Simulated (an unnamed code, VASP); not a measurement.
## TaW: VASP beside the unnamed code

INCAR

```
  PREC = Accurate
  ENCUT = 400
  EDIFF = 1E-6
  ISMEAR = 1
  SIGMA = 0.1
  LREAL = F
  LASPH = T
  NELM = 120
  ALGO = Normal
  ISIF = 2
  LWAVE = F
  LCHARG = F
  LDIPOL = T
  IDIPOL = 3
  DIPOL = 0.5 0.5 0.490
  GGA = PE
  IVDW = 12
  NBANDS = 60
  GGA_COMPAT = F
  NELMDL = -8
```

Contents of KPOINTS:

```
Automatic mesh
0
Gamma
  12 12 1
```

Contents of POSCAR:

```
TaW
1.0
    2.8742890897      0.0000000043      0.0000000000
   -0.9580963254      2.7099057553      0.0000000000
    0.0000000000      0.0000000000     28.7243460437
Ta W
4 4
Direct
    0.0000000000      0.0000000000      0.2088820400
    0.5000000000      0.5000000000      0.2871606844
    0.0000000000      0.0000000000      0.3689806790
    0.5000000000      0.5000000000      0.4480015856
    0.5000000000      0.5000000000      0.5404318717
    0.0000000000      0.0000000000      0.6152944960
    0.5000000000      0.5000000000      0.6913706938
    0.0000000000      0.0000000000      0.7635222363
```

Input for the unnamed code:

```yaml
crystal:
  lattice:
    - [2.8742890897, 4.3e-09, 0.0]
    - [-0.9580963254, 2.7099057553, 0.0]
    - [0.0, 0.0, 28.7243460437]
  atoms:
    - { symbol: Ta, position: [0.0, 0.0, 0.20888204] }
    - { symbol: Ta, position: [0.5, 0.5, 0.2871606844] }
    - { symbol: Ta, position: [0.0, 0.0, 0.368980679] }
    - { symbol: Ta, position: [0.5, 0.5, 0.4480015856] }
    - { symbol: W, position: [0.5, 0.5, 0.5404318717] }
    - { symbol: W, position: [0.0, 0.0, 0.615294496] }
    - { symbol: W, position: [0.5, 0.5, 0.6913706938] }
    - { symbol: W, position: [0.0, 0.0, 0.7635222363] }
basis:
  ecutwfc: 420
kpoints:
  mp_grid: { grid: [12, 12, 1] }
hamiltonian:
  xc: pbe
  dispersion: d3bj
  pseudopotentials: { kind: paw, paw: { folder: soft_1 } }
scf:
  occupations: { method: methfessel_paxton, width: 0.1 }
  n_extra_bands: 8
  max_iter: 160
output:
  forces: true
  eigenvalues: true
  write_density: true
  write_potential: true
  elf: true
  volumetric_format: npy
efield:
  axis: 3
  dipole_correction: true
```

Alike in both runs: task single point; functional PBE; dispersion D3(BJ); k mesh 12 × 12 × 1; occupations methfessel-paxton of order 1, width 0.1 eV; no spin polarisation.

|  | VASP | unnamed code |
| --- | --- | --- |
| version | VASP 6.6.1 | unnamed code |
| potentials or method | VASP PAW PBE potentials, release 64 (Ta_pv, W_sv) | scalar-relativistic, plane waves, PAW |
| plane-wave cutoff (eV) | 400 | 420 |
| valence electrons in the cell | 100 | 108 |

```csv
,VASP,unnamed code,unnamed code less VASP
gap on the k mesh at the Fermi level (eV),none,none,-
rms of the force components (eV/Å),0.048,0.052,+0.0042
```

Atom by atom the forces differ by 0.008 eV/Å (rms over components). A gap of «none» marks a metal or a gap that the smearing closes. VASP's potentials hold 100 valence electrons a cell and the unnamed code's 108, so a difference there can come from the potentials and not from the codes. The unnamed code's warnings: vacuum density over bound, xc potential rough in thin density.

Spin-orbit coupling is off throughout.

How long it took:

- unnamed code: 28 s of wall time on 2 threads of an Intel Xeon 6975P-C (Granite Rapids), started by `dft run input.yaml --threads 2 --pin off --max-ram 5120MiB --backend cpu --events-out ev --progress --plain --runs-dir out`.

Each time is that of a single run on a host shared with other jobs, which can slow it. A run may also have computed things that aren't shown. The unnamed code was a development build. These times show the scale of the cost.
